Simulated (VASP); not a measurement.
# CuI (F-43m) in VASP: notebook, part 2 of 2

VASP 6.6.1. The steps go on from the part before.

### Step 3. Relaxation of cell and atoms, r2SCAN

Input file POSCAR:

```
CuI
1.0
    0.0000000000      3.0315000000      3.0315000000
    3.0315000000      0.0000000000      3.0315000000
    3.0315000000      3.0315000000      0.0000000000
Cu I
1 1
Direct
    0.2500000000      0.2500000000      0.2500000000
    0.0000000000      0.0000000000      0.0000000000
```

Input file INCAR.step1:

```
SYSTEM = CuI
  PREC = Accurate
  ENCUT = 660
  ISMEAR = 0
  SIGMA = 0.01
  LREAL = .FALSE.
  LASPH = .TRUE.
  NELM = 120
  GGA = PE
  ALGO = Normal
  EDIFF = 1E-5
  LWAVE = .TRUE.
  LCHARG = .FALSE.
  GGA_COMPAT = .FALSE.
  IBRION = 2
  ISIF = 3
  EDIFFG = -0.005
  NELMIN = 4
  NSW = 100
```

Input file INCAR.step2:

```
SYSTEM = CuI
  PREC = Accurate
  ENCUT = 660
  EDIFF = 1E-7
  ISMEAR = 0
  SIGMA = 0.01
  LREAL = .FALSE.
  LASPH = .TRUE.
  NELM = 120
  ALGO = Normal
  ISIF = 3
  LWAVE = .FALSE.
  LCHARG = .FALSE.
  METAGGA = R2SCAN
  LMIXTAU = .TRUE.
  IBRION = 2
  NSW = 80
  EDIFFG = -0.05
  ISTART = 1
  GGA_COMPAT = .FALSE.
  NELMIN = 4
```

Input file KPOINTS:

```
regular mesh
0
G
  6 6 6
  0 0 0
```

Potentials or basis: VASP PAW PBE potentials, release 64 (Cu, I).

On the command line:

```sh
> cat potpaw_PBE.64/Cu/POTCAR potpaw_PBE.64/I/POTCAR > POTCAR
> cp INCAR.step1 INCAR
> mpirun -np 1 vasp_std > vasp.out
> cp INCAR.step2 INCAR
> mpirun -np 1 vasp_std > vasp.out
```

OUTCAR:

```text
SYSTEM = CuI
   PREC = Accurate
   ENCUT = 660
   EDIFF = 1E-7
   ISMEAR = 0
   LREAL = .FALSE.
   LASPH = .TRUE.
   NELM = 120
   ISIF = 3
   METAGGA = R2SCAN
   IBRION = 2
   NSW = 80
   EDIFFG = -0.05
   ISTART = 1
   NELMIN = 4

 ion  position               nearest neighbor table
   1  0.250  0.250  0.250-   2 2.63   2 2.63   2 2.63   2 2.63
   2  0.000  0.000  0.000-   1 2.63   1 2.63   1 2.63   1 2.63

  LATTYP: Found a face centered cubic cell.
 ALAT       =     6.0630000000

  Lattice vectors:

 A1 = (   0.0000000000,   3.0315000000,   3.0315000000)
 A2 = (   3.0315000000,   0.0000000000,   3.0315000000)
 A3 = (   3.0315000000,   3.0315000000,   0.0000000000)

Analysis of symmetry for initial positions (statically):
=====================================================================
 Subroutine PRICEL returns:
 Original cell was already a primitive cell.

 Routine SETGRP: Setting up the symmetry group for a
 face centered cubic supercell.

 Subroutine GETGRP returns: Found 24 space group operations
 (whereof 24 operations were pure point group operations)
 out of a pool of 48 trial point group operations.

The static configuration has the point symmetry T_d .

Analysis of symmetry for dynamics (positions and initial velocities):
=====================================================================
 Subroutine PRICEL returns:
 Original cell was already a primitive cell.

 Routine SETGRP: Setting up the symmetry group for a
 face centered cubic supercell.

 Subroutine GETGRP returns: Found 24 space group operations
 (whereof 24 operations were pure point group operations)
 out of a pool of 48 trial point group operations.

The dynamic configuration has the point symmetry T_d .

 Subroutine INISYM returns: Found 24 space group operations
 (whereof 24 operations are pure point group operations),
 and found     1 'primitive' translations

[... 163 lines left out ...]
  ---------------------------------------------------
  free  energy   TOTEN  =       -35.7933827634 eV

  energy  without entropy=      -35.7933827634  energy(sigma->0) =      -35.79338276

--------------------------------------- Ionic step        2  -------------------------------------------

 number of electron      17.9999998 magnetization

 Free energy of the ion-electron system (eV)
  ---------------------------------------------------
  ext. energy  EPLUGINS =         0.00000000
  ---------------------------------------------------
  free energy    TOTEN  =       -35.79647176 eV

  energy without entropy =      -35.79647176  energy(sigma->0) =      -35.79647176

 E-fermi :   4.5842     XC(G=0):  -9.5575

 val. band max:        4.4996347520   @ k =   0.0000   0.0000   0.0000
 cond. band min:       6.1788989370   @ k =   0.0000   0.0000   0.0000
 fundamental gap:      1.6792641850
 Fermi energy:         4.5842118342

 k-point     1 :       0.0000    0.0000    0.0000
  band No.  band energies     occupation
      1     -10.1450      2.00000
      2       0.5984      2.00000
      3       0.5984      2.00000
      4       0.5984      2.00000
      5       2.5728      2.00000
      6       2.5728      2.00000
      7       4.4996      2.00000
      8       4.4996      2.00000
      9       4.4996      2.00000
     10       6.1789      0.00000
     11       9.7170      0.00000
     12       9.7170      0.00000
     13       9.7170      0.00000
[... 226 lines left out ...]
  band No.  band energies     occupation
      1      -9.3187      2.00000
      2      -1.0969      2.00000
      3      -0.0806      2.00000
      4       0.3953      2.00000
      5       2.5100      2.00000
      6       2.5191      2.00000
      7       2.6655      2.00000
      8       2.8487      2.00000
      9       3.1424      2.00000
     10       8.5836      0.00000
     11       8.7798      0.00000
     12      12.0998      0.00000
     13      12.1103      0.00000

------------------------ aborting loop because EDIFF is reached ----------------------------------------

  FORCE on cell =-STRESS in cart. coord.  units (eV):
  Direction    XX          YY          ZZ          XY          YZ          ZX
  --------------------------------------------------------------------------------------
  -------------------------------------------------------------------------------------
  Total        0.0064735      0.0064735      0.0064735      0.0000000      0.0000000      0.0000000
  in kB        0.1902699      0.1902699      0.1902699      0.0000000      0.0000000      0.0000000
  external PRESSURE =       0.1902699 kB  Pullay stress =       0.0000000 kB

 VOLUME and BASIS-vectors are now :
 -----------------------------------------------------------------------------
  energy-cutoff  :      660.00
  volume of cell :       54.51
      direct lattice vectors                 reciprocal lattice vectors
     0.000000000  3.009429503  3.009429503    -0.166144447  0.166144447  0.166144447
     3.009429503 -0.000000000  3.009429503     0.166144447 -0.166144447  0.166144447
     3.009429503  3.009429503  0.000000000     0.166144447  0.166144447 -0.166144447

 POSITION                                       TOTAL-FORCE (eV/Angst)
 -----------------------------------------------------------------------------------
      1.50471      1.50471      1.50471        -0.000000     -0.000000     -0.000000
      6.01886      6.01886      6.01886         0.000000      0.000000      0.000000
 -----------------------------------------------------------------------------------
    total drift:                               -0.000000     -0.000000     -0.000000

  FREE ENERGIE OF THE ION-ELECTRON SYSTEM (eV)
  ---------------------------------------------------
  free  energy   TOTEN  =       -35.7964717620 eV

  energy  without entropy=      -35.7964717620  energy(sigma->0) =      -35.79647176

 reached required accuracy - stopping structural energy minimisation
```

OUTCAR.step1:

```text
SYSTEM = CuI
   PREC = Accurate
   ENCUT = 660
   ISMEAR = 0
   LREAL = .FALSE.
   LASPH = .TRUE.
   NELM = 120
   GGA = PE
   EDIFF = 1E-5
   IBRION = 2
   ISIF = 3
   EDIFFG = -0.005
   NELMIN = 4
   NSW = 100
[... 452 lines left out ...]
      2       0.7402      2.00000
      3       0.7402      2.00000
      4       0.7402      2.00000
      5       2.5244      2.00000
      6       2.5244      2.00000
      7       4.3412      2.00000
      8       4.3412      2.00000
      9       4.3412      2.00000
     10       5.4620      0.00000
     11       9.2209      0.00000
     12       9.2209      0.00000
     13       9.2209      0.00000
[... 267 lines left out ...]
  FREE ENERGIE OF THE ION-ELECTRON SYSTEM (eV)
  ---------------------------------------------------
  free  energy   TOTEN  =        -5.5601235014 eV

  energy  without entropy=       -5.5601235014  energy(sigma->0) =       -5.56012350

 reached required accuracy - stopping structural energy minimisation
```

Run time: 2.8 min. Hardware: 1 thread of Intel Xeon 8481C, shared host; peak memory 0.23 GiB.

Results:

```
Free energy                           : -35.7965 eV
Relaxed volume                        : 27.26 Å³/atom
Relaxed cell                          : a = 4.256 Å, b = 4.256 Å, c = 4.256 Å, α = 60.00°, β = 60.00°, γ = 60.00°
Space group after relaxing (to 0.1 Å) : F-43m (No. 216)
Energy gained by relaxing             : 1.5 meV/atom
Ionic steps                           : 2
Pressure after relaxing               : 0.0 GPa
Band gap on the k mesh                : 1.68 eV
```

Step by step:
```csv
step,energy change (eV),largest force (eV/Å),pressure (GPa),volume (Å³)
1,0.0000,0.0000,-0.87,55.72
2,-0.0031,0.0000,0.02,54.51
```

Final structure:
```yaml
crystal:
  lattice:
    - [0.00000, 3.00943, 3.00943]
    - [3.00943, 0.00000, 3.00943]
    - [3.00943, 3.00943, 0.00000]
  atoms:
    - { symbol: Cu, position: [0.25000, 0.25000, 0.25000] }
    - { symbol: I, position: [0.00000, 0.00000, 0.00000] }
```

Caveat: the PAW data sets were made with another functional, which shifts forces and pressure a little; spin-orbit coupling is left out, which moves the levels of the heavy elements.

### Step 4. Single point, r2SCAN

This run uses another cell than the first one, of 27.33 Å³/atom.

Input file POSCAR:

```
CuI
1.0
    0.0000000000      3.0121404291      3.0121404291
    3.0121404291      0.0000000000      3.0121404291
    3.0121404291      3.0121404291      0.0000000000
Cu I
1 1
Direct
    0.2500000000      0.2500000000      0.2500000000
    0.0000000000      0.0000000000      0.0000000000
```

Input file INCAR.step1:

```
ALGO = Normal
EDIFF = 1E-5
ENCUT = 660
GGA = PE
GGA_COMPAT = F
ISMEAR = 0
LASPH = T
LCHARG = F
LREAL = F
LWAVE = T
NBANDS = 16
NELM = 120
PREC = Accurate
SIGMA = 0.01
```

Input file INCAR.step2:

```
ALGO = Normal
EDIFF = 1E-6
ENCUT = 660
GGA_COMPAT = F
ISIF = 2
ISMEAR = 0
ISTART = 1
LASPH = T
LCHARG = T
LELF = T
LMIXTAU = T
LREAL = F
LVHAR = T
LWAVE = F
METAGGA = R2SCAN
NBANDS = 16
NELM = 120
PREC = Accurate
SIGMA = 0.01
```

Input file KPOINTS:

```
k-points
0
Gamma
  6 6 6
```

Potentials or basis: VASP PAW PBE potentials, release 64 (Cu, I).

On the command line:

```sh
> cat potpaw_PBE.64/Cu/POTCAR potpaw_PBE.64/I/POTCAR > POTCAR
> cp INCAR.step1 INCAR
> mpirun -np 1 vasp_std > vasp.out
> cp INCAR.step2 INCAR
> mpirun -np 1 vasp_std > vasp.out
```

OUTCAR:

```text
EDIFF = 1E-6
   ENCUT = 660
   ISIF = 2
   ISMEAR = 0
   ISTART = 1
   LASPH = T
   LREAL = F
   METAGGA = R2SCAN
   NELM = 120
   PREC = Accurate

 ion  position               nearest neighbor table
   1  0.250  0.250  0.250-   2 2.61   2 2.61   2 2.61   2 2.61
   2  0.000  0.000  0.000-   1 2.61   1 2.61   1 2.61   1 2.61

  LATTYP: Found a face centered cubic cell.
 ALAT       =     6.0242808582

  Lattice vectors:

 A1 = (   0.0000000000,   3.0121404291,   3.0121404291)
[... 478 lines left out ...]

------------------------ aborting loop because EDIFF is reached ----------------------------------------

  FORCE on cell =-STRESS in cart. coord.  units (eV):
  Direction    XX          YY          ZZ          XY          YZ          ZX
  --------------------------------------------------------------------------------------
  -------------------------------------------------------------------------------------
  Total       -0.0264652     -0.0264652     -0.0264652      0.0000000      0.0000000     -0.0000000
  in kB       -0.7757650     -0.7757650     -0.7757650      0.0000000      0.0000000     -0.0000000
  external PRESSURE =      -0.7757650 kB  Pullay stress =       0.0000000 kB

 VOLUME and BASIS-vectors are now :
 -----------------------------------------------------------------------------
  energy-cutoff  :      660.00
  volume of cell :       54.66
      direct lattice vectors                 reciprocal lattice vectors
     0.000000000  3.012140429  3.012140429    -0.165994917  0.165994917  0.165994917
     3.012140429  0.000000000  3.012140429     0.165994917 -0.165994917  0.165994917
     3.012140429  3.012140429  0.000000000     0.165994917  0.165994917 -0.165994917

 POSITION                                       TOTAL-FORCE (eV/Angst)
 -----------------------------------------------------------------------------------
      1.50607      1.50607      1.50607        -0.000000      0.000000     -0.000000
      0.00000      0.00000      0.00000         0.000000     -0.000000      0.000000
 -----------------------------------------------------------------------------------
    total drift:                               -0.000000     -0.000000     -0.000000

  FREE ENERGIE OF THE ION-ELECTRON SYSTEM (eV)
  ---------------------------------------------------
  free  energy   TOTEN  =       -35.7961198665 eV

  energy  without entropy=      -35.7961198665  energy(sigma->0) =      -35.79611987
```

It took 2.8 min on 1 thread of Intel Xeon 8481C, shared host; peak memory 0.22 GiB.

Results:

```
Free energy            : -35.7961 eV
Pressure               : -0.1 GPa
Band gap on the k mesh : 1.67 eV
```

Caveat: the PAW data sets were made with another functional, which shifts forces and pressure a little; spin-orbit coupling is left out, which moves the levels of the heavy elements. r2SCAN opens gaps a little over a GGA but as a rule still falls short of measured ones.

### Step 5. The runs side by side

| task | cell | gap on the mesh (eV) | pressure (GPa) |
| --- | --- | --- | --- |
| relaxation of cell and atoms | relaxed to 4 GPa from a = 4.287 Å, angles 60.0°, 2 atoms | 1.92 | 4.0 |
| relaxation of cell and atoms | relaxed from a = 4.287 Å, angles 60.0°, 2 atoms | 1.68 | 0.0 |
| single point | a = 4.260 Å, angles 60.0°, 2 atoms | 1.67 | -0.1 |

Alike in all rows: level r2SCAN; potentials or basis VASP PAW PBE potentials, release 64 (Cu, I); no spin polarisation; k mesh 6 × 6 × 6; cutoff (eV) 660; smearing gaussian 0.01 eV.

Caveats: the PAW data sets were made with another functional, which shifts forces and pressure a little; spin-orbit coupling is left out, which moves the levels of the heavy elements; the cell is relaxed towards a set pressure, so the run minimises the enthalpy, not the energy (at least some runs).

Total energies depend on the potentials used, so only differences within one code and one set of settings carry meaning.
